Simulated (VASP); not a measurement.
# Al in VASP: single point with PBE

Aim: the single point of Al with PBE.

All numbers are computed with VASP 6.6.1; they aren't measurements. Logs are shortened: lines on timing, memory, paths and dates and some standing lists are left out, and cuts for length are marked.

**1. The cell of the first run**

The cell holds a slab with vacuum, 12 atoms: a = 4.811 Å, b = 4.811 Å, c = 28.498 Å, α = 90.00°, β = 90.00°, γ = 120.00°.

**2. Single point, PBE**

File INCAR:

```
SYSTEM = Al
ALGO     = Normal         ! electronic algorithm
DIPOL    = 0.5 0.5 0.655
EDIFF    = 1E-6           ! SCF threshold, eV
ENCUT    = 400            ! plane-wave cutoff, eV
GGA      = PE             ! functional
GGA_COMPAT= .FALSE.      
IDIPOL   = 3            
ISIF     = 2              ! what is computed and relaxed
ISMEAR   = 1              ! smearing method
LASPH    = .TRUE.         ! aspherical terms in the spheres
LCHARG   = .FALSE.        ! write CHGCAR
LDIPOL   = .TRUE.       
LREAL    = .FALSE.        ! projectors in reciprocal space
LWAVE    = .FALSE.        ! write WAVECAR
NBANDS   = 30             ! bands
NELM     = 120            ! most SCF steps
NELMDL   = -8           
PREC     = Accurate       ! precision mode
SIGMA    = 0.1            ! smearing width, eV
```

File KPOINTS:

```
k-points
0
G
  9 9 1
  0 0 0
```

File POSCAR:

```
Al
1.0
    4.8111003134      0.0000000000      0.0000000000
   -2.4055501567      4.1665350613      0.0000000000
    0.0000000000      0.0000000000     28.4975475017
Al
12
Direct
    0.1251678942      0.8607761753      0.5162150375
    0.4946004340      0.5397898151      0.5373590472
    0.8182762442      0.2055477274      0.5280247391
    0.4964461124      0.8762815857      0.6125691032
    0.8397543440      0.5392618957      0.6114775449
    0.1610896411      0.1991573986      0.6146839542
    0.8352643458      0.8776167361      0.6979650362
    0.1701367148      0.5469370998      0.6975793702
    0.5044108407      0.2128456715      0.6976028441
    0.1651901553      0.8750792836      0.7824464875
    0.4976503511      0.5404958718      0.7822419955
    0.8320081443      0.2078610184      0.7823033074
```

Potentials or basis: VASP PAW PBE potentials, release 64 (Al).

On the command line:

```sh
cat potpaw_PBE.64/Al/POTCAR > POTCAR
mpirun -np 1 vasp_std > vasp.out
```

OUTCAR:

```text
SYSTEM = Al
   EDIFF = 1E-6
   ENCUT = 400
   GGA = PE
   ISIF = 2
   ISMEAR = 1
   LASPH = .TRUE.
   LREAL = .FALSE.
   NELM = 120
   NELMDL = -8
   PREC = Accurate

 ion  position               nearest neighbor table
   1  0.125  0.861  0.516-   2 2.70   3 2.74   3 2.75   2 2.90   3 2.91   2 2.94   5 3.09   6 3.21
                             4 3.26
   2  0.495  0.540  0.537-   4 2.68   5 2.69   1 2.70   6 2.74   3 2.75   3 2.79   3 2.83   1 2.90
                             1 2.94
   3  0.818  0.206  0.528-   1 2.74   1 2.75   2 2.75   2 2.79   2 2.83   5 2.84   4 2.87   1 2.91
                             6 2.98
   4  0.496  0.876  0.613-   2 2.68   5 2.74   6 2.74   5 2.76   6 2.77   6 2.82   5 2.83   3 2.87
                             8 2.89   9 2.90   7 2.93   1 3.26
   5  0.840  0.539  0.611-   2 2.69   4 2.74   6 2.75   6 2.76   4 2.76   6 2.83   4 2.83   3 2.84
                             8 2.91   9 2.93   7 2.96   1 3.09
   6  0.161  0.199  0.615-   2 2.74   4 2.74   5 2.75   5 2.76   4 2.77   4 2.82   5 2.83   7 2.84
                             9 2.86   8 2.88   3 2.98   1 3.21
   7  0.835  0.878  0.698-   9 2.77   8 2.77   8 2.77   9 2.78   9 2.79   8 2.79   6 2.84  12 2.89
                            10 2.89  11 2.90   4 2.93   5 2.96
   8  0.170  0.547  0.698-   7 2.77   7 2.77   9 2.77   9 2.77   9 2.78   7 2.79   6 2.88  11 2.89
                             4 2.89  10 2.89  12 2.91   5 2.91
   9  0.504  0.213  0.698-   7 2.77   8 2.77   8 2.77   7 2.78   8 2.78   7 2.79   6 2.86  12 2.89
                            11 2.89   4 2.90  10 2.92   5 2.93
  10  0.165  0.875  0.782-  11 2.77  12 2.77  12 2.78  11 2.78  12 2.78  11 2.78   7 2.89   8 2.89
                             9 2.92
  11  0.498  0.540  0.782-  10 2.77  12 2.77  12 2.78  10 2.78  12 2.78  10 2.78   8 2.89   9 2.89
                             7 2.90
  12  0.832  0.208  0.782-  11 2.77  10 2.77  10 2.78  11 2.78  10 2.78  11 2.78   7 2.89   9 2.89
                             8 2.91

  LATTYP: Found a hexagonal cell.
 ALAT       =     4.8111003134
 C/A-ratio  =     5.9232910655

  Lattice vectors:

 A1 = (   4.8111003134,   0.0000000000,   0.0000000000)
 A2 = (  -2.4055501567,   4.1665350613,   0.0000000000)
 A3 = (   0.0000000000,   0.0000000000,  28.4975475017)

Analysis of symmetry for initial positions (statically):
=====================================================================
 Subroutine PRICEL returns:
 Original cell was already a primitive cell.

 Routine SETGRP: Setting up the symmetry group for a
 hexagonal supercell.

 Subroutine GETGRP returns: Found  1 space group operations
 (whereof  1 operations were pure point group operations)
 out of a pool of 24 trial point group operations.
[... 157 lines left out ...]
  Fermi-wavevector in a.u.,A,eV,Ry     =   0.651478  1.231116  5.774640  0.424424
  Thomas-Fermi vector in A             =   1.721091
   LORBIT       =      0    0 simple, 1 ext, 2 COOP (PROOUT), +10 PAW based schemes
   GGA     = PE    functional components
   LHFCALC =     F    Hartree Fock is set to
   AEXX    =    0.0000 exact exchange contribution
   IVDW    =     0    specifies the selected vdW correction
   LEPSILON=     F    determine dielectric tensor
   LRPA    =     F    only Hartree local field effects (RPA)
 non-spin polarized calculation
 Methfessel and Paxton  Order N= 1 SIGMA  =   0.10
  energy-cutoff  :      400.00
  volume of cell :      571.25
 maximum number of plane-waves:     10423
   NGX = 15   NGY = 15   NGZ = 93

 dipolmoment           0.000000      0.000000      0.001011 electrons x Angstroem

 number of electron      36.0000000 magnetization

 dipolmoment           0.000000      0.000000     -0.003764 electrons x Angstroem

 Free energy of the ion-electron system (eV)
  ---------------------------------------------------
  ext. energy  EPLUGINS =         0.00000000
  ---------------------------------------------------
  free energy    TOTEN  =       -42.51233818 eV

  energy without entropy =      -42.51414385  energy(sigma->0) =      -42.51294007

 E-fermi :   0.1408     XC(G=0):  -4.1527

 val. band max:        0.1403774512   @ k =   0.3333  -0.0000   0.0000
 cond. band min:       0.1414505387   @ k =   0.3333   0.3333   0.0000
 fundamental gap:      0.0010730875
 Fermi energy:         0.1408007864

 k-point     1 :       0.0000    0.0000    0.0000
  band No.  band energies     occupation
      1     -10.7999      2.00000
      2      -9.7942      2.00000
      3      -8.2470      2.00000
      4      -6.2757      2.00000
      5      -3.7290      2.00000
      6      -2.7286      2.00000
[... 781 lines left out ...]
     29       4.1276      0.00000
     30       4.2835      0.00000

 [... further k-points ...]

------------------------ aborting loop because EDIFF is reached ----------------------------------------

 vacuum level on the upper side and lower side of the slab       (xc-potential included)        -0.131        -0.097

  FORCE on cell =-STRESS in cart. coord.  units (eV):
  Direction    XX          YY          ZZ          XY          YZ          ZX
  --------------------------------------------------------------------------------------
  -------------------------------------------------------------------------------------
  Total        1.7996222      1.4656315      0.6640787     -0.1406319      0.0192771     -0.3294376
  in kB        5.0473682      4.1106304      1.8625297     -0.3944277      0.0540660     -0.9239677
  external PRESSURE =       3.6735094 kB  Pullay stress =       0.0000000 kB

 VOLUME and BASIS-vectors are now :
 -----------------------------------------------------------------------------
  energy-cutoff  :      400.00
  volume of cell :      571.25
      direct lattice vectors                 reciprocal lattice vectors
     4.811100313  0.000000000  0.000000000     0.207852660  0.120003790  0.000000000
    -2.405550157  4.166535061  0.000000000     0.000000000  0.240007581  0.000000000
     0.000000000  0.000000000 28.497547502     0.000000000  0.000000000  0.035090739

 POSITION                                       TOTAL-FORCE (eV/Angst)
 -----------------------------------------------------------------------------------
     -1.46844      3.58645     14.71086         0.474046      0.209408      0.389317
      1.08108      2.24905     15.31341        -0.408573     -0.161838     -0.739763
      3.44235      0.85642     15.04741        -0.034852     -0.125232     -0.030563
      0.28051      3.65106     17.45672        -0.052926      0.066273      0.192969
      2.74292      2.24685     17.42561         0.031318      0.086907      0.196996
      0.29594      0.82980     17.51699         0.000088     -0.030248     -0.035473
      1.90739      3.65662     19.89029         0.000919     -0.010059     -0.026523
     -0.49714      2.27883     19.87930        -0.003342     -0.035186      0.012943
      1.91476      0.88683     19.87997        -0.021702     -0.024923      0.018878
     -1.31030      3.64605     22.29781         0.017746      0.010979      0.026049
      1.09406      2.25200     22.29198        -0.000628      0.008196     -0.005522
      3.50285      0.86606     22.29373        -0.002094      0.005721      0.000691
 -----------------------------------------------------------------------------------
    total drift:                                0.000005     -0.000002      0.000031

  FREE ENERGIE OF THE ION-ELECTRON SYSTEM (eV)
  ---------------------------------------------------
  free  energy   TOTEN  =       -42.5123381780 eV

  energy  without entropy=      -42.5141438486  energy(sigma->0) =      -42.51294007

 vacuum level on the upper side and lower side of the slab         4.108         4.142
```

OSZICAR:

```text
N       E                     dE             d eps       ncg     rms          rms(c)
DAV:   1     0.108858393393E+03    0.10886E+03   -0.95443E+03  2460   0.689E+02
DAV:   2    -0.370029102067E+02   -0.14586E+03   -0.13957E+03  3418   0.138E+02
DAV:   3    -0.440777733180E+02   -0.70749E+01   -0.68850E+01  3044   0.304E+01
[... 22 lines left out ...]
DAV:  26    -0.425123279732E+02   -0.54391E-05   -0.26107E-07  2330   0.139E-03    0.369E-04
DAV:  27    -0.425123332265E+02   -0.52532E-05   -0.42862E-07  2180   0.137E-03    0.232E-04
DAV:  28    -0.425123360861E+02   -0.28596E-05   -0.13109E-07  2206   0.822E-04    0.233E-04
DAV:  29    -0.425123375302E+02   -0.14441E-05   -0.52416E-08  2094   0.673E-04    0.154E-04
DAV:  30    -0.425123381780E+02   -0.64781E-06   -0.12081E-08  1884   0.428E-04
   1 F= -.42512338E+02 E0= -.42512940E+02  d E =0.180567E-02
```

stdout:

```text
POSCAR found type information on POSCAR Al
 POSCAR found :  1 types and      12 ions
 scaLAPACK will be used
 LDA part: xc-table for (Slater+PW92), standard interpolation
 POSCAR, INCAR and KPOINTS ok, starting setup
 FFT: planning ... GRIDC
 FFT: planning ... GRID_SOFT
 FFT: planning ... GRID
 WAVECAR not read
 entering main loop
```

Run time: 22 min. Hardware: 1 thread of Oxide Virtual Turin-like, shared host; peak memory 0.62 GiB.

What came out:

| Property | Result |
| --- | --- |
| Free energy | -42.5123 eV |
| Largest force | 0.860 eV/Å |
| Band gap on the k mesh | zero (bands 18 and 19 overlap by 1.41 eV) |

Forces on the atoms (eV/Å):
```
Al   0.474  0.209  0.389
Al  -0.409 -0.162 -0.740
Al  -0.035 -0.125 -0.031
Al  -0.053  0.066  0.193
Al   0.031  0.087  0.197
Al   0.000 -0.030 -0.035
Al   0.001 -0.010 -0.027
Al  -0.003 -0.035  0.013
Al  -0.022 -0.025  0.019
Al   0.018  0.011  0.026
Al  -0.001  0.008 -0.006
Al  -0.002  0.006  0.001
```
